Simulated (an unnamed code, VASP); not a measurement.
**Cd: VASP beside the unnamed code**

```xyz
1
Lattice="-1.7540 1.7540 1.7540 1.7540 -1.7540 1.7540 1.7540 1.7540 -1.7540" Properties=species:S:1:pos:R:3 pbc="T T T"
Cd    0.0000    0.0000    0.0000
```

Alike in both runs: task relaxation of cell and atoms; functional BLYP; k mesh 13 × 13 × 13; occupations fermi-dirac, width 0.1 eV; no spin polarisation.

|  | VASP | unnamed code |
| --- | --- | --- |
| version | VASP 6.6.1 | unnamed code |
| potentials or method | VASP PAW PBE potentials, release 64 (Cd), cutoff 600 eV | plane waves (420 eV) with PAW, scalar-relativistic |
| valence electrons in the cell | 12 | 20 |

|  | VASP | unnamed code | unnamed code less VASP |
| --- | --- | --- | --- |
| relaxed volume (Å³/atom) | 28.74 | 28.51 | -0.234 |
| relaxed cell length with the largest relative difference (Å) | 3.342 | 3.333 | -0.0091 |

VASP's potentials were made for PBE, not for BLYP. VASP's potentials hold 12 valence electrons a cell and the unnamed code's 20, so a difference there can come from the potentials and not from the codes.

Noted on VASP's run: the volume moved by over 15 %.
